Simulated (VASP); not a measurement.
# V4N in VASP: single point with PBEsol

Aim: the single point of V4N with PBEsol.

Everything below comes from runs of VASP 6.6.1. Logs are shortened: lines on timing, memory, paths and dates and some standing lists are left out, and cuts for length are marked.

### Step 1. The cell of the first run

The cell holds a slab with vacuum, 5 atoms: a = 2.562 Å, b = 2.562 Å, c = 25.277 Å, α = 90.00°, β = 90.00°, γ = 109.47°.

### Step 2. Single point, PBEsol

The input, INCAR:

```
SYSTEM = V4N
  PREC = Accurate
  ENCUT = 520
  EDIFF = 1E-6
  ISMEAR = 0
  SIGMA = 0.1
  LREAL = .False.
  LASPH = .True.
  NELM = 100
  ALGO = Fast
  ISIF = 2
  LWAVE = .False.
  LCHARG = .False.
  LDIPOL = .True.
  IDIPOL = 3
  DIPOL = 0.5 0.5 0.493
  GGA = PS
  NBANDS = 36
```

The input, KPOINTS:

```
regular mesh
0
Gamma
  12 12 1
  0 0 0
```

The input, POSCAR:

```
V4N
1.0
    2.5624431093      0.0000000000      0.0000000000
   -0.8541477031      2.4158945320      0.0000000000
    0.0000000000      0.0000000000     25.2766781127
V N
4 1
Direct
    0.5000000000      0.5000000000      0.3362783655
    0.0000000000      0.0000000000      0.4190513481
    0.4915951656      0.5084048344      0.4986723070
   -0.0122080712      0.0122080712      0.5877400620
    0.3727010938      0.6272989062      0.6217183124
```

Potentials or basis: VASP PAW PBE potentials, release 64 (V_sv, N).

Run with:

```
cat potpaw_PBE.64/V_sv/POTCAR potpaw_PBE.64/N/POTCAR > POTCAR
mpirun -np 1 vasp_std > vasp.out
```

OUTCAR:

```text
SYSTEM = V4N
   PREC = Accurate
   ENCUT = 520
   EDIFF = 1E-6
   ISMEAR = 0
   LREAL = .False.
   LASPH = .True.
   NELM = 100
   ISIF = 2
   GGA = PS

 ion  position               nearest neighbor table
   1  0.500  0.500  0.336-   2 2.56   2 2.56
   2  0.000  0.000  0.419-   3 2.50   3 2.50   1 2.56   1 2.56   3 2.88
   3  0.492  0.508  0.499-   2 2.50   2 2.50   4 2.69   4 2.69   2 2.88
   4  0.988  0.012  0.588-   5 1.78   5 1.78   5 1.83   3 2.69   3 2.69
   5  0.373  0.627  0.622-   4 1.78   4 1.78   4 1.83

  LATTYP: Found a base centered orthorhombic cell.
 ALAT       =     2.9588544379
 B/A-ratio  =     1.4142135624
 C/A-ratio  =     8.5427244372

  Lattice vectors:

 A1 = (   2.5624431093,   0.0000000000,   0.0000000000)
 A2 = (  -0.8541477031,   2.4158945320,   0.0000000000)
 A3 = (   0.0000000000,   0.0000000000,  25.2766781127)

Analysis of symmetry for initial positions (statically):
=====================================================================
 Subroutine PRICEL returns:
 Original cell was already a primitive cell.

 Routine SETGRP: Setting up the symmetry group for a
 base centered orthorhombic supercell.

 Subroutine GETGRP returns: Found  2 space group operations
 (whereof  2 operations were pure point group operations)
 out of a pool of  8 trial point group operations.

The static configuration has the point symmetry C_1h.

Analysis of symmetry for dynamics (positions and initial velocities):
=====================================================================
 Subroutine PRICEL returns:
 Original cell was already a primitive cell.

 Routine SETGRP: Setting up the symmetry group for a
 base centered orthorhombic supercell.

 Subroutine GETGRP returns: Found  2 space group operations
 (whereof  2 operations were pure point group operations)
 out of a pool of  8 trial point group operations.

The dynamic configuration has the point symmetry C_1h.

 Subroutine INISYM returns: Found  2 space group operations
 (whereof  2 operations are pure point group operations),
 and found     1 'primitive' translations

----------------------------------------------------------------------------------------

                                     Primitive cell

  volume of cell :     156.4776

  direct lattice vectors                    reciprocal lattice vectors
     2.562443109  0.000000000  0.000000000     0.390252567  0.137975118  0.000000000
    -0.854147703  2.415894532  0.000000000     0.000000000  0.413925354  0.000000000
     0.000000000  0.000000000 25.276678113     0.000000000  0.000000000  0.039562161

  length of vectors
     2.562443109  2.562443109 25.276678113     0.413925354  0.413925354  0.039562161

  position of ions in fractional coordinates (direct lattice)
     0.500000000  0.500000000  0.336278366
     0.000000000  0.000000000  0.419051348
     0.491595166  0.508404834  0.498672307
     0.987791929  0.012208071  0.587740062
     0.372701094  0.627298906  0.621718312

  ion indices of the primitive-cell ions
   primitive index   ion index
                 1           1
                 2           2
                 3           3
                 4           4
                 5           5

----------------------------------------------------------------------------------------

 KPOINTS: regular mesh

Automatic generation of k-mesh.
 Grid dimensions read from file:
 generate k-points for:   12   12    1

 Generating k-lattice:

  Cartesian coordinates                     Fractional coordinates (reciprocal lattice)
     0.032521047  0.011497927  0.000000000     0.083333333  0.000000000  0.000000000
     0.000000000  0.034493780  0.000000000     0.000000000  0.083333333  0.000000000
     0.000000000  0.000000000  0.039562161     0.000000000  0.000000000  1.000000000

  Length of vectors
     0.034493780  0.034493780  0.039562161

  Shift w.r.t. Gamma in fractional coordinates (k-lattice)
     0.000000000  0.000000000  0.000000000

 Subroutine IBZKPT returns following result:
 ===========================================

 Found     43 irreducible k-points:

 Following reciprocal coordinates:
            Coordinates               Weight
  0.000000  0.000000  0.000000      1.000000
  0.083333  0.000000  0.000000      4.000000
  0.166667  0.000000  0.000000      4.000000
  0.250000  0.000000  0.000000      4.000000
  0.333333  0.000000  0.000000      4.000000
  0.416667 -0.000000  0.000000      4.000000
[... 16 lines left out ...]
  0.500000  0.166667  0.000000      4.000000
 -0.416667  0.166667  0.000000      4.000000
 [... further k-points ...]
   k-points           NKPTS =     43   k-points in BZ     NKDIM =     43   number of bands    NBANDS=     36
   number of dos      NEDOS =    301   number of ions     NIONS =      5
   total plane-waves  NPLWV =  76800
   dimension x,y,z NGX =    20 NGY =   20 NGZ =  192
   dimension x,y,z NGXF=    40 NGYF=   40 NGZF=  384
   ions per type =               4   1
   NGX,Y,Z   is equivalent  to a cutoff of  12.98, 12.98, 12.63 a.u.
   NGXF,Y,Z  is equivalent  to a cutoff of  25.95, 25.95, 25.26 a.u.
 SYSTEM =  V4N
   PREC   = accura    normal or accurate (medium, high low for compatibility)
   ISTART =      0    job   : 0-new  1-cont  2-samecut
   ICHARG =      2    charge: 1-file 2-atom 10-const
   ISPIN  =      1    spin polarized calculation?
   LNONCOLLINEAR =      F non collinear calculations
   LSORBIT =      F    spin-orbit coupling
   LASPH  =      T    aspherical Exc in radial PAW
   ENCUT  =  520.0 eV  38.22 Ry    6.18 a.u.   4.76  4.76 47.00*2*pi/ulx,y,z
   NELM   =    100;   NELMIN=  2; NELMDL= -5     # of ELM steps
   EDIFF  = 0.1E-05   stopping-criterion for ELM
   LREAL  =      F    real-space projection
   EDIFFG = 0.1E-04   stopping-criterion for IOM
   NSW    =      0    number of steps for IOM
   IBRION =     -1    ionic relax: 0-MD 1-quasi-New 2-CG
   NFREE  =      0    steps in history (QN), initial steepest desc. (CG)
   ISIF   =      2    stress and relaxation
   ISYM   =      2    0-nonsym 1-usesym 2-fastsym
   POTIM  = 0.5000    time-step for ionic-motion
   TEBEG  =    0.0;   TEEND  =   0.0 temperature during run
   PSTRESS=    0.0 pullay stress
   NELECT =      57.0000    total number of electrons
   NUPDOWN=      -1.0000    fix difference up-down
   EMIN   =  10.00;   EMAX   =-10.00  energy-range for DOS
   EFERMI =   0.00;   METHOD = LEGACY
   ISMEAR =     0;   SIGMA  =   0.10  broadening in eV -4-tet -1-fermi 0-gaus
   EFERMI_NEDOS =   21; number of points for ismear=-14 and -15
   IALGO  =     68    algorithm
   IMIX   =      4    mixing-type and parameters
     AMIX     =   0.40;   BMIX     =  1.00
     AMIX_MAG =   1.60;   BMIX_MAG =  1.00
  volume/ion in A,a.u.               =      31.30       211.19
  Fermi-wavevector in a.u.,A,eV,Ry     =   1.169183  2.209435 18.599004  1.366988
  Thomas-Fermi vector in A             =   2.305659
   LORBIT       =      0    0 simple, 1 ext, 2 COOP (PROOUT), +10 PAW based schemes
   GGA     = PS    functional components
   LHFCALC =     F    Hartree Fock is set to
   AEXX    =    0.0000 exact exchange contribution
   IVDW    =     0    specifies the selected vdW correction
   LEPSILON=     F    determine dielectric tensor
   LRPA    =     F    only Hartree local field effects (RPA)
 non-spin polarized calculation
 RMM-DIIS sequential band-by-band and
 Gauss-broadening in eV      SIGMA  =   0.10
  energy-cutoff  :      520.00
  volume of cell :      156.48
 maximum number of plane-waves:      4274
   NGX =  9   NGY =  9   NGZ = 93

 dipolmoment           0.000000      0.000000     -0.260440 electrons x Angstroem

 number of electron      57.0000007 magnetization

 dipolmoment           0.000000      0.000000      0.040878 electrons x Angstroem

 Free energy of the ion-electron system (eV)
  ---------------------------------------------------
  ext. energy  EPLUGINS =         0.00000000
  ---------------------------------------------------
  free energy    TOTEN  =       -46.39368307 eV

  energy without entropy =      -46.36694267  energy(sigma->0) =      -46.38031287

 E-fermi :   0.1698     XC(G=0):  -5.5417

 val. band max:        0.1610621905   @ k =   0.5000   0.0000   0.0000
 cond. band min:       0.1809992400   @ k =   0.4167   0.0833   0.0000
 fundamental gap:      0.0199370496
 Fermi energy:         0.1697590052

 k-point     1 :       0.0000    0.0000    0.0000
  band No.  band energies     occupation
      1     -63.8040      2.00000
      2     -63.4208      2.00000
      3     -63.2895      2.00000
      4     -63.1284      2.00000
      5     -37.8339      2.00000
      6     -37.6263      2.00000
[... 28 lines left out ...]
     35       2.6604      0.00000
     36       3.7662      0.00000

 k-point     2 :       0.0833    0.0000    0.0000
  band No.  band energies     occupation
      1     -63.7948      2.00000
      2     -63.4118      2.00000
      3     -63.2801      2.00000
      4     -63.1234      2.00000
      5     -37.8208      2.00000
      6     -37.6204      2.00000
[... 28 lines left out ...]
     35       2.3136      0.00000
     36       2.5954      0.00000

 k-point     3 :       0.1667    0.0000    0.0000
  band No.  band energies     occupation
      1     -63.7694      2.00000
      2     -63.3873      2.00000
      3     -63.2541      2.00000
      4     -63.1105      2.00000
      5     -37.7927      2.00000
      6     -37.7080      2.00000
[... 28 lines left out ...]
     35       2.2592      0.00000
     36       2.3555      0.00000

 k-point     4 :       0.2500    0.0000    0.0000
  band No.  band energies     occupation
      1     -63.7346      2.00000
      2     -63.3536      2.00000
      3     -63.2167      2.00000
      4     -63.0942      2.00000
      5     -37.9460      2.00000
      6     -37.7315      2.00000
[... 28 lines left out ...]
     35       2.3615      0.00000
     36       2.5457      0.00000

 k-point     5 :       0.3333    0.0000    0.0000
  band No.  band energies     occupation
      1     -63.6995      2.00000
      2     -63.3199      2.00000
      3     -63.1761      2.00000
      4     -63.0807      2.00000
      5     -38.1681      2.00000
      6     -37.7026      2.00000
[... 655 lines left out ...]
 k-point    22 :       0.4167    0.1667    0.0000
  band No.  band energies     occupation
      1     -63.6455      2.00000
      2     -63.2696      2.00000
      3     -63.1122      2.00000
      4     -63.0564      2.00000
      5     -38.3040      2.00000
      6     -37.7290      2.00000
[... 28 lines left out ...]
     35       2.6367      0.00000
     36       2.8707      0.00000

 k-point    23 :       0.5000    0.1667    0.0000
  band No.  band energies     occupation
      1     -63.6430      2.00000
      2     -63.2681      2.00000
      3     -63.1183      2.00000
      4     -63.0421      2.00000
      5     -38.3258      2.00000
      6     -37.7125      2.00000
[... 28 lines left out ...]
     35       2.5577      0.00000
     36       2.8970      0.00000

 k-point    24 :      -0.4167    0.1667    0.0000
  band No.  band energies     occupation
      1     -63.6576      2.00000
      2     -63.2828      2.00000
      3     -63.1412      2.00000
      4     -63.0386      2.00000
      5     -38.2423      2.00000
      6     -37.6956      2.00000
[... 28 lines left out ...]
     35       2.6638      0.00000
     36       2.8969      0.00000

 [... further k-points ...]

------------------------ aborting loop because EDIFF is reached ----------------------------------------

 vacuum level on the upper side and lower side of the slab       (xc-potential included)         0.360        -0.773

  FORCE on cell =-STRESS in cart. coord.  units (eV):
  Direction    XX          YY          ZZ          XY          YZ          ZX
  --------------------------------------------------------------------------------------
  -------------------------------------------------------------------------------------
  Total        5.6709017      5.5111646     -0.4838495     -0.2259025      0.0219114     -0.0309857
  in kB       58.0644749     56.4289229     -4.9541441     -2.3130198      0.2243513     -0.3172636
  external PRESSURE =      36.5130846 kB  Pullay stress =       0.0000000 kB

 VOLUME and BASIS-vectors are now :
 -----------------------------------------------------------------------------
  energy-cutoff  :      520.00
  volume of cell :      156.48
      direct lattice vectors                 reciprocal lattice vectors
     2.562443109  0.000000000  0.000000000     0.390252567  0.137975118  0.000000000
    -0.854147703  2.415894532  0.000000000     0.000000000  0.413925354  0.000000000
     0.000000000  0.000000000 25.276678113     0.000000000  0.000000000  0.039562161

 POSITION                                       TOTAL-FORCE (eV/Angst)
 -----------------------------------------------------------------------------------
      0.85415      1.20795      8.50000         0.015405     -0.010893      0.284275
      0.00000      0.00000     10.59223        -0.017250      0.012198     -0.299634
      0.82543      1.22825     12.60478         0.004656     -0.003292      0.006136
      2.52073      0.02949     14.85612        -0.007405      0.005236     -0.099718
      0.41922      1.51549     15.71497         0.004594     -0.003248      0.108940
 -----------------------------------------------------------------------------------
    total drift:                                0.000140     -0.000099      0.000191

  FREE ENERGIE OF THE ION-ELECTRON SYSTEM (eV)
  ---------------------------------------------------
  free  energy   TOTEN  =       -46.3936830658 eV

  energy  without entropy=      -46.3669426671  energy(sigma->0) =      -46.38031287

 vacuum level on the upper side and lower side of the slab         6.153         4.989
```

Wall time 4.5 min (1 thread of Intel Xeon 6975P-C (Granite Rapids), shared host); peak memory 0.38 GiB.

What came out:

```
Free energy            : -46.3937 eV
Largest force          : 0.300 eV/Å
Band gap on the k mesh : zero (an odd number of electrons rules out a gap without spin polarisation)
```

Forces in eV/Å, atoms in the order of the input:
```
V    0.015 -0.011  0.284
V   -0.017  0.012 -0.300
V    0.005 -0.003  0.006
V   -0.007  0.005 -0.100
N    0.005 -0.003  0.109
```

Caveat: the PAW data sets were made with another functional, which shifts forces and pressure a little; the run has no spin polarisation. With open d or f shells a metallic result of PBEsol can be an artefact of self-interaction; +U or a hybrid may open a gap.
